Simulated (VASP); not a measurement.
# YTe (Fm-3m) in VASP: single point with LDA

Aim: the single point of YTe with LDA.

Program: VASP 6.6.1. These are calculated values, not measurements. Logs are shortened: lines on timing, memory, paths and dates and some standing lists are left out, and cuts for length are marked.

**1. The cell of the first run**

The structure is cubic, space group Fm-3m (No. 225). Conventional cell: a = 6.080 Å, b = 6.080 Å, c = 6.080 Å, α = 90.00°, β = 90.00°, γ = 90.00°. Y (site symmetry m-3m) has 6 Te at 3.04 Å within 4.0 Å. Te (site symmetry m-3m) has 6 Y at 3.04 Å within 4.0 Å.

**2. Single point, LDA**

Contents of INCAR:

```
PREC = Accurate
ENCUT = 500
EDIFF = 1E-6
ISMEAR = -1
SIGMA = 0.05
LREAL = False
LASPH = True
NELM = 120
ALGO = Normal
ISIF = 2
LWAVE = False
LCHARG = False
GGA = CA
NBANDS = 16
GGA_COMPAT = False
```

Contents of KPOINTS:

```
Automatic mesh
0
Gamma
  9 9 9
```

Contents of POSCAR:

```
YTe
1.0
    0.0000000000      3.0400000000      3.0400000000
    3.0400000000      0.0000000000      3.0400000000
    3.0400000000      3.0400000000      0.0000000000
Y Te
1 1
Direct
    0.5000000000      0.5000000000      0.5000000000
    0.0000000000      0.0000000000      0.0000000000
```

Potentials or basis: VASP PAW LDA potentials, release 64 (Y_sv, Te).

Command:

```bash
$ cat potpaw_LDA.64/Y_sv/POTCAR potpaw_LDA.64/Te/POTCAR > POTCAR
$ mpirun -np 1 vasp_std > vasp.out
```

OUTCAR:

```text
PREC = Accurate
   ENCUT = 500
   EDIFF = 1E-6
   ISMEAR = -1
   LREAL = False
   LASPH = True
   NELM = 120
   ISIF = 2
   GGA = CA

 ion  position               nearest neighbor table
   1  0.500  0.500  0.500-   2 3.04   2 3.04   2 3.04   2 3.04   2 3.04   2 3.04
   2  0.000  0.000  0.000-   1 3.04   1 3.04   1 3.04   1 3.04   1 3.04   1 3.04

  LATTYP: Found a face centered cubic cell.
 ALAT       =     6.0800000000

  Lattice vectors:

 A1 = (   0.0000000000,   3.0400000000,   3.0400000000)
 A2 = (   3.0400000000,   0.0000000000,   3.0400000000)
 A3 = (   3.0400000000,   3.0400000000,   0.0000000000)

Analysis of symmetry for initial positions (statically):
=====================================================================
 Subroutine PRICEL returns:
 Original cell was already a primitive cell.

 Routine SETGRP: Setting up the symmetry group for a
 face centered cubic supercell.

 Subroutine GETGRP returns: Found 48 space group operations
 (whereof 48 operations were pure point group operations)
 out of a pool of 48 trial point group operations.

The static configuration has the point symmetry O_h .

Analysis of symmetry for dynamics (positions and initial velocities):
=====================================================================
 Subroutine PRICEL returns:
 Original cell was already a primitive cell.

 Routine SETGRP: Setting up the symmetry group for a
 face centered cubic supercell.

 Subroutine GETGRP returns: Found 48 space group operations
 (whereof 48 operations were pure point group operations)
 out of a pool of 48 trial point group operations.

The dynamic configuration has the point symmetry O_h .

 Subroutine INISYM returns: Found 48 space group operations
 (whereof 48 operations are pure point group operations),
 and found     1 'primitive' translations

----------------------------------------------------------------------------------------

                                     Primitive cell

  volume of cell :      56.1889

  direct lattice vectors                    reciprocal lattice vectors
     0.000000000  3.040000000  3.040000000    -0.164473684  0.164473684  0.164473684
     3.040000000  0.000000000  3.040000000     0.164473684 -0.164473684  0.164473684
     3.040000000  3.040000000  0.000000000     0.164473684  0.164473684 -0.164473684

  length of vectors
     4.299209230  4.299209230  4.299209230     0.284876778  0.284876778  0.284876778

  position of ions in fractional coordinates (direct lattice)
     0.500000000  0.500000000  0.500000000
     0.000000000  0.000000000  0.000000000

  ion indices of the primitive-cell ions
   primitive index   ion index
                 1           1
                 2           2

----------------------------------------------------------------------------------------

 KPOINTS: Automatic mesh

Automatic generation of k-mesh.
 Grid dimensions read from file:
 generate k-points for:    9    9    9

 Generating k-lattice:

  Cartesian coordinates                     Fractional coordinates (reciprocal lattice)
    -0.018274854  0.018274854  0.018274854     0.111111111  0.000000000  0.000000000
     0.018274854 -0.018274854  0.018274854     0.000000000  0.111111111  0.000000000
     0.018274854  0.018274854 -0.018274854     0.000000000  0.000000000  0.111111111

  Length of vectors
     0.031652975  0.031652975  0.031652975

  Shift w.r.t. Gamma in fractional coordinates (k-lattice)
     0.000000000  0.000000000  0.000000000

 Subroutine IBZKPT returns following result:
 ===========================================

 Found     35 irreducible k-points:

 Following reciprocal coordinates:
            Coordinates               Weight
  0.000000  0.000000  0.000000      1.000000
  0.111111  0.000000  0.000000      8.000000
  0.222222  0.000000  0.000000      8.000000
  0.333333  0.000000  0.000000      8.000000
  0.444444  0.000000  0.000000      8.000000
  0.111111  0.111111  0.000000      6.000000
[... 16 lines left out ...]
 -0.333333  0.333333  0.000000     12.000000
  0.444444  0.444444  0.000000      6.000000
 [... further k-points ...]
   k-points           NKPTS =     35   k-points in BZ     NKDIM =     35   number of bands    NBANDS=     16
   number of dos      NEDOS =    301   number of ions     NIONS =      2
   total plane-waves  NPLWV =  32768
   dimension x,y,z NGX =    32 NGY =   32 NGZ =   32
   dimension x,y,z NGXF=    64 NGYF=   64 NGZF=   64
   ions per type =               1   1
   NGX,Y,Z   is equivalent  to a cutoff of  12.37, 12.37, 12.37 a.u.
   NGXF,Y,Z  is equivalent  to a cutoff of  24.75, 24.75, 24.75 a.u.
 SYSTEM =  unknown system
   PREC   = accura    normal or accurate (medium, high low for compatibility)
   ISTART =      0    job   : 0-new  1-cont  2-samecut
   ICHARG =      2    charge: 1-file 2-atom 10-const
   ISPIN  =      1    spin polarized calculation?
   LNONCOLLINEAR =      F non collinear calculations
   LSORBIT =      F    spin-orbit coupling
   LASPH  =      T    aspherical Exc in radial PAW
   ENCUT  =  500.0 eV  36.75 Ry    6.06 a.u.   7.84  7.84  7.84*2*pi/ulx,y,z
   NELM   =    120;   NELMIN=  2; NELMDL= -5     # of ELM steps
   EDIFF  = 0.1E-05   stopping-criterion for ELM
   LREAL  =      F    real-space projection
   EDIFFG = 0.1E-04   stopping-criterion for IOM
   NSW    =      0    number of steps for IOM
   IBRION =     -1    ionic relax: 0-MD 1-quasi-New 2-CG
   NFREE  =      0    steps in history (QN), initial steepest desc. (CG)
   ISIF   =      2    stress and relaxation
   ISYM   =      2    0-nonsym 1-usesym 2-fastsym
   POTIM  = 0.5000    time-step for ionic-motion
   TEBEG  =    0.0;   TEEND  =   0.0 temperature during run
   PSTRESS=    0.0 pullay stress
   NELECT =      17.0000    total number of electrons
   NUPDOWN=      -1.0000    fix difference up-down
   EMIN   =  10.00;   EMAX   =-10.00  energy-range for DOS
   EFERMI =   0.00;   METHOD = LEGACY
   ISMEAR =    -1;   SIGMA  =   0.05  broadening in eV -4-tet -1-fermi 0-gaus
   EFERMI_NEDOS =   21; number of points for ismear=-14 and -15
   IALGO  =     38    algorithm
   IMIX   =      4    mixing-type and parameters
     AMIX     =   0.40;   BMIX     =  1.00
     AMIX_MAG =   1.60;   BMIX_MAG =  1.00
  volume/ion in A,a.u.               =      28.09       189.59
  Fermi-wavevector in a.u.,A,eV,Ry     =   1.099025  2.076856 16.433877  1.207856
  Thomas-Fermi vector in A             =   2.235412
   LORBIT       =      0    0 simple, 1 ext, 2 COOP (PROOUT), +10 PAW based schemes
   GGA     = CA    functional components
   LHFCALC =     F    Hartree Fock is set to
   AEXX    =    0.0000 exact exchange contribution
   IVDW    =     0    specifies the selected vdW correction
   LEPSILON=     F    determine dielectric tensor
   LRPA    =     F    only Hartree local field effects (RPA)
 non-spin polarized calculation
  energy-cutoff  :      500.00
  volume of cell :       56.19
 maximum number of plane-waves:      1438
   NGX = 15   NGY = 15   NGZ = 15

 number of electron      17.0000001 magnetization

 Free energy of the ion-electron system (eV)
  ---------------------------------------------------
  ext. energy  EPLUGINS =         0.00000000
  ---------------------------------------------------
  free energy    TOTEN  =       -13.58869619 eV

  energy without entropy =      -13.58003065  energy(sigma->0) =      -13.58436342

 E-fermi :   6.9049     XC(G=0): -10.1526

 val. band max:        6.8954093104   @ k =  -0.1111   0.1111   0.0000
 cond. band min:       6.9497151273   @ k =   0.4444   0.2222   0.1111
 fundamental gap:      0.0543058169
 Fermi energy:         6.9048876820

 k-point     1 :       0.0000    0.0000    0.0000
  band No.  band energies     occupation
      1     -36.5805      2.00000
      2     -16.7034      2.00000
      3     -16.7034      2.00000
      4     -16.7034      2.00000
      5      -6.3635      2.00000
      6       4.7555      2.00000
[... 8 lines left out ...]
     15      12.2211      0.00000
     16      17.3293      0.00000

 k-point     2 :       0.1111    0.0000    0.0000
  band No.  band energies     occupation
      1     -36.5796      2.00000
      2     -16.7216      2.00000
      3     -16.7041      2.00000
      4     -16.7041      2.00000
      5      -6.2502      2.00000
      6       3.8924      2.00000
[... 8 lines left out ...]
     15      12.6349      0.00000
     16      15.6428      0.00000

 k-point     3 :       0.2222    0.0000    0.0000
  band No.  band energies     occupation
      1     -36.5775      2.00000
      2     -16.7671      2.00000
      3     -16.7059      2.00000
      4     -16.7059      2.00000
      5      -5.9431      2.00000
      6       2.5147      2.00000
[... 8 lines left out ...]
     15      13.1430      0.00000
     16      14.7426      0.00000

 k-point     4 :       0.3333    0.0000    0.0000
  band No.  band energies     occupation
      1     -36.5750      2.00000
      2     -16.8177      2.00000
      3     -16.7078      2.00000
      4     -16.7078      2.00000
      5      -5.5466      2.00000
      6       1.3441      2.00000
[... 8 lines left out ...]
     15      13.2715      0.00000
     16      13.2715      0.00000
[... 324 lines left out ...]
 k-point    22 :      -0.4444    0.3333    0.0000
  band No.  band energies     occupation
      1     -36.5708      2.00000
      2     -16.8056      2.00000
      3     -16.7683      2.00000
      4     -16.7356      2.00000
      5      -5.3944      2.00000
      6       1.7938      2.00000
[... 8 lines left out ...]
     15      13.4346      0.00000
     16      14.4607      0.00000

 k-point    23 :      -0.3333    0.3333    0.0000
  band No.  band energies     occupation
      1     -36.5711      2.00000
      2     -16.7982      2.00000
      3     -16.7832      2.00000
      4     -16.7251      2.00000
      5      -5.3117      2.00000
      6       1.5535      2.00000
[... 8 lines left out ...]
     15      13.2047      0.00000
     16      13.6830      0.00000

 k-point    24 :       0.4444    0.4444    0.0000
  band No.  band energies     occupation
      1     -36.5707      2.00000
      2     -16.8127      2.00000
      3     -16.7474      2.00000
      4     -16.7474      2.00000
      5      -5.5382      2.00000
      6       1.7743      2.00000
[... 8 lines left out ...]
     15      14.8442      0.00000
     16      15.8847      0.00000

 [... further k-points ...]

------------------------ aborting loop because EDIFF is reached ----------------------------------------

  FORCE on cell =-STRESS in cart. coord.  units (eV):
  Direction    XX          YY          ZZ          XY          YZ          ZX
  --------------------------------------------------------------------------------------
  -------------------------------------------------------------------------------------
  Total       -0.5731363     -0.5731363     -0.5731363      0.0000000     -0.0000000      0.0000000
  in kB      -16.3424716    -16.3424716    -16.3424716      0.0000000     -0.0000000      0.0000000
  external PRESSURE =     -16.3424716 kB  Pullay stress =       0.0000000 kB

 VOLUME and BASIS-vectors are now :
 -----------------------------------------------------------------------------
  energy-cutoff  :      500.00
  volume of cell :       56.19
      direct lattice vectors                 reciprocal lattice vectors
     0.000000000  3.040000000  3.040000000    -0.164473684  0.164473684  0.164473684
     3.040000000  0.000000000  3.040000000     0.164473684 -0.164473684  0.164473684
     3.040000000  3.040000000  0.000000000     0.164473684  0.164473684 -0.164473684

 POSITION                                       TOTAL-FORCE (eV/Angst)
 -----------------------------------------------------------------------------------
      3.04000      3.04000      3.04000         0.000000      0.000000      0.000000
      0.00000      0.00000      0.00000         0.000000      0.000000      0.000000
 -----------------------------------------------------------------------------------
    total drift:                                0.000000     -0.000000      0.000000

  FREE ENERGIE OF THE ION-ELECTRON SYSTEM (eV)
  ---------------------------------------------------
  free  energy   TOTEN  =       -13.5886961935 eV

  energy  without entropy=      -13.5800306462  energy(sigma->0) =      -13.58436342
```

It took 15 s on 1 thread of Intel Xeon 8481C, shared host; peak memory 0.18 GiB.

Results:

```yaml
Free_energy: -13.5887 eV
Pressure: -1.6 GPa
Band_gap_on_the_k_mesh: zero (an odd number of electrons rules out a gap without spin polarisation)
```

Caveat: spin-orbit coupling is left out, which moves the levels of the heavy elements; an odd number of electrons without spin polarisation forces a metal; a magnetic or distorted state may lie lower.

The gap in the log of VASP goes by the Fermi energy; the results here count the filled bands.